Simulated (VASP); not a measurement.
Write the native input for VASP 6.6.1 that does the following.

| Quantity | Value |
| --- | --- |
| Task | single point |
| Functional | PBEsol |
| Potentials or basis | VASP PAW PBE potentials, release 64 (Fe, Si) |
| Cutoff | 520 eV |
| k mesh | 16 × 16 × 8 |
| Occupations | gaussian, width 0.1 eV |
| Spin | no spin polarisation |
| Dipole correction | no |
| Further INCAR settings | ALGO = Normal; EDIFF = 1e-06; NBANDS = 15 |

The structure of FeSi2 lies in POSCAR:

```
FeSi2
1.0
    2.6710067077      0.0000000000      0.0000000000
    0.0000000000      2.6710067077      0.0000000000
    0.0000000000      0.0000000000      5.1000394393
Fe Si
1 2
Direct
    0.0000000000      0.0000000000      0.0000000000
    0.5000000000      0.5000000000      0.2720881920
    0.5000000000      0.5000000000      0.7279118080
```

These files were run (other wordings do the same):

INCAR

```
SYSTEM = FeSi2
PREC = Accurate ; ENCUT = 520
EDIFF = 1E-6 ; ISMEAR = 0
SIGMA = 0.1 ; LREAL = .FALSE.
LASPH = .TRUE. ; NELM = 60
ALGO = Normal ; ISIF = 2
LWAVE = .FALSE. ; LCHARG = .FALSE.
GGA = PS ; NBANDS = 15
```

KPOINTS

```
Automatic mesh
0
G
  16 16 8
  0 0 0
```

Potentials or basis: VASP PAW PBE potentials, release 64 (Fe, Si).

Command:

```console
$ cat potpaw_PBE.64/Fe/POTCAR potpaw_PBE.64/Si/POTCAR > POTCAR
$ mpirun -np 1 vasp_std > vasp.out
```

Results of the run:

* Pressure: 1.5 GPa
* Largest force: 0.021 eV/Å
* Band gap on the k mesh: zero (bands 8 and 9 overlap by 0.39 eV)

Caveat: the PAW data sets were made with another functional, which shifts forces and pressure a little; the run has no spin polarisation.

It took 2.7 min on 1 thread of Intel Xeon 8259CL (shared host), peak memory 0.24 GiB.
